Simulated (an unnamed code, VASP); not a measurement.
# MnO2, level by level in two programs

```xyz
6
Lattice="4.4004 0.0000 0.0000 0.0000 4.4004 0.0000 0.0000 0.0000 2.8671" Properties=species:S:1:pos:R:3 pbc="T T T"
Mn    2.2002    2.2002    1.4335
Mn    0.0000    0.0000    0.0000
O     3.5420    0.8585    1.4335
O     3.0587    3.0587    0.0000
O     0.8585    3.5420    1.4335
O     1.3418    1.3418    0.0000
```

Single points on this cell with VASP 6.6.1 and the unnamed code. Each row is one pair of runs. Alike in all rows: k mesh: 6 × 6 × 9; smearing: fermi-dirac, width 0.05 eV; the unnamed code's potentials, cutoff: unnamed-code PAW, 420 eV.

| level | spin | VASP's potentials, cutoff | gap on the k mesh at the Fermi level (eV), VASP | gap on the k mesh at the Fermi level (eV), the unnamed code | pressure (GPa), VASP | pressure (GPa), the unnamed code | rms of the force components (eV/Å), VASP | rms of the force components (eV/Å), the unnamed code |
| --- | --- | --- | --- | --- | --- | --- | --- | --- |
| PBE | off | VASP PAW PBE potentials, release 64 (Mn_pv, O), 520 eV | none | none | -4.9 | -6.0 | 0.133 | 0.121 |
| PBE | collinear, typed start | VASP PAW PBE potentials, release 64 (Mn_pv, O), 520 eV | none | none | 3.9 | 3.0 | 0.073 | 0.057 |
| PBEsol | collinear, typed start | VASP PAW PBE potentials, release 64 (Mn_pv, O), 520 eV | none | none | -5.6 | -6.3 | 0.043 | 0.028 |
| PBEsol | off | VASP PAW PBE potentials, release 64 (Mn_sv, O), 700 eV | none | none | -16.1 | -15.3 | 0.084 | 0.080 |

Pressure (GPa): the two programs differ by at most 1.09; rms of the force components (eV/Å): the two programs differ by at most 0.0159.

VASP's potentials hold 50 valence electrons a cell and the unnamed code's 54 in some rows, so a difference there can come from the potentials and not from the codes.

A gap of «none» marks a metal or a gap that the smearing closes.

Wall times: PBE single point in the unnamed code (2 runs), 2.5 to 12 s each on 2 threads; PBEsol single point in the unnamed code (2 runs), 3.3 to 16 s each on 2 threads. They ran on various AMD EPYC, Arm Neoverse and Intel Xeon processors. The times give a sense of scale, and aren't a controlled comparison. The hosts were shared, so the times are rough. The unnamed code was a development build.
